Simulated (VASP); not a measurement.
Wanted: the native input for a VASP 6.6.1 run.

```yaml
Task: electric field gradients
Functional: PBE
Potentials_or_basis: VASP PAW PBE potentials, release 64 (Sn_d)
Cutoff: 520 eV
k_mesh: 15 × 15 × 15
Occupations: fermi-dirac, width 0.03 eV
Spin: non-collinear spin, zero start, spin-orbit coupling
Starting_moments: "[[0.0, 0.0, 0.0]] μB"
Dipole_correction: no
Further_INCAR_settings: ALGO = Normal; EDIFF = 1e-08; NBANDS = 25
```

The structure of Sn lies in POSCAR:

```
Sn
1.0
   -1.9031242745      1.9031242745      1.9031242745
    1.9031242745     -1.9031242745      1.9031242745
    1.9031242745      1.9031242745     -1.9031242745
Sn
1
Direct
    0.0000000000      0.0000000000      0.0000000000
```

This isn't the form of Sn at room conditions, which is tetragonal (white tin).

These files were run (other wordings do the same):

INCAR

```
PREC = Accurate
ENCUT = 520
EDIFF = 1E-8
ISMEAR = -1
SIGMA = 0.03
LREAL = F
LASPH = T
NELM = 150
ALGO = Normal
ISIF = 2
LWAVE = F
LCHARG = F
MAGMOM = 0 0 0
LORBIT = 11
LSORBIT = T
GGA_COMPAT = F
LORBMOM = T
GGA = PE
LEFG = T
NBANDS = 25
```

KPOINTS

```
regular mesh
0
Gamma
  15 15 15
```

Potentials or basis: VASP PAW PBE potentials, release 64 (Sn_d).

Launch:

```sh
$ cat potpaw_PBE.64/Sn_d/POTCAR > POTCAR
$ mpirun -np 1 vasp_ncl > vasp.out
```

It gave:

```json
{"Pressure": "0.0 GPa", "Net moment": "0.00 μB per cell", "Largest electric field gradient by atom": "zero within the noise of the run", "Valence electrons inside the program's atomic spheres": "Sn 12.14"}
```

Run time: 4.7 min on 1 thread of AMD EPYC 7R43 64-Core Processor (Zen 3), on a shared host, peak memory 0.27 GiB.
